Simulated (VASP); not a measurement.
Write the native input for VASP 6.6.1 that does the following.

| Quantity | Value |
| --- | --- |
| Task | single point |
| Functional | LDA |
| Potentials or basis | VASP PAW LDA potentials, release 64 (Hf_pv, Ge_d, O) |
| Cutoff | 520 eV |
| k mesh | 1 × 1 × 1, shifted |
| Occupations | fermi-dirac, width 0.01 eV |
| Spin | no spin polarisation |
| Dipole correction | no |
| Further INCAR settings | ALGO = Normal; EDIFF = 1e-06; NBANDS = 104 |

The structure of Hf7GeO15 (a cell with a defect) lies in POSCAR:

```
Hf7GeO15
1.0
   -3.6047748000      3.6047748000      5.2647067900
    3.6047748000     -3.6047748000      5.2647067900
    3.6047748000      3.6047748000     -5.2647067900
Hf Ge O
7 1 15
Direct
   -0.0512605600     -0.0291880100      0.4642435000
    0.0278498900      0.4877130800     -0.0104626700
    0.4889637800     -0.0473061400     -0.0701667600
    0.0020273900      0.0219086800     -0.0167317900
   -0.0074295100      0.4612041100      0.4666271300
    0.4697450500     -0.0396288700      0.4646501400
    0.4858148800      0.5002260600     -0.0398303600
    0.6143933600      0.5120002800      0.5556021200
    0.1140455700      0.3200661200      0.7084349400
    0.1334617500      0.8202132800      0.3311104800
    0.6166328800      0.8180024900      0.7066904700
    0.4996649800      0.1804034800      0.8332895800
    0.3730427100      0.6184838200      0.1935917500
    0.8589185800      0.1100403700      0.2133271100
    0.9604440400      0.6661646000      0.7900034300
    0.0705429400      0.3760615200      0.2046124900
    0.1786935300      0.9926068000      0.8192702600
    0.7018992200      0.5170513500      0.8526337200
    0.5993239400      0.8927685500      0.2122958700
    0.3097787800      0.1130973400      0.3035006500
    0.3245181400      0.6153889000      0.7199426100
    0.8261402000      0.1168322200      0.7106683500
    0.8060248900      0.6302209700      0.3262633500
```

These files were run (other wordings do the same):

INCAR

```
ALGO     = Normal         # electronic algorithm
EDIFF    = 1E-6           # SCF threshold, eV
ENCUT    = 520            # plane-wave cutoff, eV
GGA      = CA             # functional
GGA_COMPAT= F            
ISIF     = 2              # what is computed and relaxed
ISMEAR   = -1             # smearing method
LASPH    = T              # aspherical terms in the spheres
LCHARG   = F              # write CHGCAR
LREAL    = F              # projectors in reciprocal space
LWAVE    = F              # write WAVECAR
NBANDS   = 104            # bands
NELM     = 120            # most SCF steps
PREC     = Accurate       # precision mode
SIGMA    = 0.01           # smearing width, eV
```

KPOINTS

```
Automatic mesh
0
Gamma
  1 1 1
  0.25 0.25 0.25
```

Potentials or basis: VASP PAW LDA potentials, release 64 (Hf_pv, Ge_d, O).

Launch:

```console
$ cat potpaw_LDA.64/Hf_pv/POTCAR potpaw_LDA.64/Ge_d/POTCAR potpaw_LDA.64/O/POTCAR > POTCAR
$ mpirun -np 1 vasp_std > vasp.out
```

Results of the run:

```yaml
Pressure: -12.1 GPa
Largest_force: 0.451 eV/Å
```

Caveat: the k points lie up to 1.06 Å⁻¹ apart, too coarse for converged energies, forces and pressures.

It took 54 s on 1 thread of Intel(R) Xeon(R) Processor (Emerald Rapids) (shared host), peak memory 0.33 GiB.
